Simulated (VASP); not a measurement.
# MoIr4 (Im-3m) in VASP: single point with PBE

Aim: the single point of MoIr4 with PBE.

Everything below comes from runs of VASP 6.6.1. Logs are shortened: lines on timing, memory, paths and dates and some standing lists are left out, and cuts for length are marked.

## Step 1: The cell of the first run

It takes space group Im-3m (No. 229, cubic). Conventional cell: a = 5.689 Å, b = 5.689 Å, c = 5.689 Å, α = 90.00°, β = 90.00°, γ = 90.00°. Mo (site symmetry m-3m) has 8 Ir at 2.46 Å within 3.3 Å. Ir (site symmetry -3m) has 2 Mo at 2.46 Å and 6 Ir at 2.84 Å within 3.3 Å.

The cell was generated, and may not be a known phase.

## Step 2: Single point, PBE, collinear spin

The input, INCAR:

```
PREC = Accurate ; ENCUT = 500
EDIFF = 1E-6 ; ISMEAR = 0
SIGMA = 0.1 ; LREAL = F
LASPH = T ; NELM = 200
ALGO = Normal ; ISIF = 2
LWAVE = F ; LCHARG = F
ISPIN = 2 ; MAGMOM = 1 1 1 1 1
LORBIT = 11 ; LMAXMIX = 4
GGA = PE ; NBANDS = 37
GGA_COMPAT = F
```

The input, KPOINTS:

```
Automatic mesh
0
Gamma
  4 4 4
```

The input, POSCAR:

```
MoIr4
1.0
   -2.8444524135      2.8444524135      2.8444524135
    2.8444524135     -2.8444524135      2.8444524135
    2.8444524135      2.8444524135     -2.8444524135
Mo Ir
1 4
Direct
    0.0000000000      0.0000000000      0.0000000000
    0.0000000000      0.0000000000      0.5000000000
    0.0000000000      0.5000000000      0.0000000000
    0.5000000000      0.0000000000      0.0000000000
    0.5000000000      0.5000000000      0.5000000000
```

Potentials or basis: VASP PAW PBE potentials, release 64 (Mo_sv, Ir).

Launch:

```bash
> cat potpaw_PBE.64/Mo_sv/POTCAR potpaw_PBE.64/Ir/POTCAR > POTCAR
> mpirun -np 1 vasp_std > vasp.out
```

OUTCAR:

```text
PREC = Accurate
   ENCUT = 500
   EDIFF = 1E-6
   ISMEAR = 0
   LREAL = F
   LASPH = T
   NELM = 200
   ISIF = 2
   ISPIN = 2
   LORBIT = 11
   GGA = PE

 ion  position               nearest neighbor table
   1  0.000  0.000  0.000-   2 2.46   3 2.46   4 2.46   5 2.46   2 2.46   3 2.46   4 2.46   5 2.46

   2  0.000  0.000  0.500-   1 2.46   1 2.46   4 2.84   5 2.84   3 2.84   3 2.84   4 2.84   5 2.84

   3  0.000  0.500  0.000-   1 2.46   1 2.46   4 2.84   5 2.84   2 2.84   2 2.84   5 2.84   4 2.84

   4  0.500  0.000  0.000-   1 2.46   1 2.46   3 2.84   5 2.84   5 2.84   2 2.84   2 2.84   3 2.84

   5  0.500  0.500  0.500-   1 2.46   1 2.46   3 2.84   4 2.84   4 2.84   3 2.84   2 2.84   2 2.84

  LATTYP: Found a body centered cubic cell.
 ALAT       =     5.6889048270

  Lattice vectors:

 A1 = (  -2.8444524135,   2.8444524135,   2.8444524135)
 A2 = (   2.8444524135,  -2.8444524135,   2.8444524135)
 A3 = (   2.8444524135,   2.8444524135,  -2.8444524135)

Analysis of symmetry for initial positions (statically):
=====================================================================
 Subroutine PRICEL returns:
 Original cell was already a primitive cell.

 Routine SETGRP: Setting up the symmetry group for a
 body centered cubic supercell.

 Subroutine GETGRP returns: Found 48 space group operations
 (whereof 48 operations were pure point group operations)
 out of a pool of 48 trial point group operations.

The static configuration has the point symmetry O_h .

Analysis of symmetry for dynamics (positions and initial velocities):
=====================================================================
 Subroutine PRICEL returns:
 Original cell was already a primitive cell.

 Routine SETGRP: Setting up the symmetry group for a
 body centered cubic supercell.

 Subroutine GETGRP returns: Found 48 space group operations
 (whereof 48 operations were pure point group operations)
 out of a pool of 48 trial point group operations.

The dynamic configuration has the point symmetry O_h .

Analysis of structural, dynamic, and magnetic symmetry:
=====================================================================
 Subroutine PRICEL returns:
 Original cell was already a primitive cell.

 Routine SETGRP: Setting up the symmetry group for a
 body centered cubic supercell.

 Subroutine GETGRP returns: Found 48 space group operations
[... 120 lines left out ...]
   IVDW    =     0    specifies the selected vdW correction
   LEPSILON=     F    determine dielectric tensor
   LRPA    =     F    only Hartree local field effects (RPA)
 spin polarized calculation
 Gauss-broadening in eV      SIGMA  =   0.10
  energy-cutoff  :      500.00
  volume of cell :       92.06
 maximum number of plane-waves:      2382
   NGX = 17   NGY = 17   NGZ = 17

 number of electron      49.9999998 magnetization      -0.0040828

 number of electron      49.9999998 magnetization       0.0006620

 Free energy of the ion-electron system (eV)
  ---------------------------------------------------
  ext. energy  EPLUGINS =         0.00000000
  ---------------------------------------------------
  free energy    TOTEN  =       -41.24898599 eV

  energy without entropy =      -41.21602738  energy(sigma->0) =      -41.23250669

 E-fermi :   6.9129     XC(G=0): -12.1643

 val. band max:        6.7676189931   @ k =   0.2500   0.0000   0.0000
 cond. band min:       6.9346581513   @ k =   0.5000   0.5000   0.2500
 fundamental gap:      0.1670391583
 Fermi energy:         6.9129379533

 spin component 1

 k-point     1 :       0.0000    0.0000    0.0000
  band No.  band energies     occupation
      1     -54.5699      1.00000
      2     -28.7288      1.00000
      3     -28.7288      1.00000
      4     -28.7288      1.00000
      5      -1.1257      1.00000
      6       0.5876      1.00000
[... 309 lines left out ...]
     36      16.6325      0.00000
     37      16.6325      0.00000
 Fermi energy:         6.9129379533

 spin component 2

 k-point     1 :       0.0000    0.0000    0.0000
  band No.  band energies     occupation
      1     -54.5700      1.00000
      2     -28.7289      1.00000
      3     -28.7289      1.00000
      4     -28.7289      1.00000
      5      -1.1256      1.00000
      6       0.5876      1.00000
[... 309 lines left out ...]
     36      16.6326      0.00000
     37      16.6326      0.00000

------------------------ aborting loop because EDIFF is reached ----------------------------------------

  FORCE on cell =-STRESS in cart. coord.  units (eV):
  Direction    XX          YY          ZZ          XY          YZ          ZX
  --------------------------------------------------------------------------------------
  -------------------------------------------------------------------------------------
  Total        0.5253837      0.5253837      0.5253837      0.0000000      0.0000000     -0.0000000
  in kB        9.1438930      9.1438930      9.1438930      0.0000000      0.0000000     -0.0000000
  external PRESSURE =       9.1438930 kB  Pullay stress =       0.0000000 kB

 VOLUME and BASIS-vectors are now :
 -----------------------------------------------------------------------------
  energy-cutoff  :      500.00
  volume of cell :       92.06
      direct lattice vectors                 reciprocal lattice vectors
    -2.844452413  2.844452413  2.844452413     0.000000000  0.175780758  0.175780758
     2.844452413 -2.844452413  2.844452413     0.175780758  0.000000000  0.175780758
     2.844452413  2.844452413 -2.844452413     0.175780758  0.175780758  0.000000000

 POSITION                                       TOTAL-FORCE (eV/Angst)
 -----------------------------------------------------------------------------------
      0.00000      0.00000      0.00000        -0.000000     -0.000000     -0.000000
      1.42223      1.42223     -1.42223         0.000000     -0.000000     -0.000000
      1.42223     -1.42223      1.42223         0.000000      0.000000      0.000000
     -1.42223      1.42223      1.42223         0.000000      0.000000     -0.000000
      1.42223      1.42223      1.42223        -0.000000     -0.000000      0.000000
 -----------------------------------------------------------------------------------
    total drift:                               -0.000000     -0.000000      0.000000

  FREE ENERGIE OF THE ION-ELECTRON SYSTEM (eV)
  ---------------------------------------------------
  free  energy   TOTEN  =       -41.2489859947 eV

  energy  without entropy=      -41.2160273805  energy(sigma->0) =      -41.23250669

 total charge

# of ion       s       p       d       tot
------------------------------------------
    1        2.508   6.251   4.142  12.901
    2        0.677   0.470   7.014   8.161
    3        0.677   0.470   7.014   8.161
    4        0.677   0.470   7.014   8.161
    5        0.677   0.470   7.014   8.161
--------------------------------------------------
tot          5.217   8.131  32.197  45.545

 magnetization (x)

# of ion       s       p       d       tot
------------------------------------------
    1       -0.000  -0.000  -0.000  -0.000
    2        0.000   0.000   0.000   0.000
    3        0.000   0.000   0.000   0.000
    4        0.000   0.000   0.000   0.000
    5        0.000   0.000   0.000   0.000
--------------------------------------------------
tot          0.000   0.000   0.000   0.000
```

stdout:

```text
POSCAR found type information on POSCAR MoIr
 POSCAR found :  2 types and       5 ions
 scaLAPACK will be used
 LDA part: xc-table for (Slater+PW92), standard interpolation
 POSCAR, INCAR and KPOINTS ok, starting setup
 FFT: planning ... GRIDC
 FFT: planning ... GRID_SOFT
 FFT: planning ... GRID
 WAVECAR not read
 entering main loop
```

Wall time 68 s (1 thread of Intel Xeon (Emerald Rapids), shared host); peak memory 0.25 GiB.

What came out:

```
Free energy                                           : -41.2490 eV
Pressure                                              : 0.9 GPa
Band gap on the k mesh                                : zero (filled and empty bands overlap)
Net moment                                            : 0.00 μB per cell
Valence electrons inside the program's atomic spheres : Mo 12.90; Ir 8.16
```

Caveat: the k points lie up to 0.39 Å⁻¹ apart, too coarse for converged energies and pressures of a metal; spin-orbit coupling is left out, which moves the levels of the heavy elements.

The gap in the log of VASP goes by the Fermi energy; the results here count the filled bands.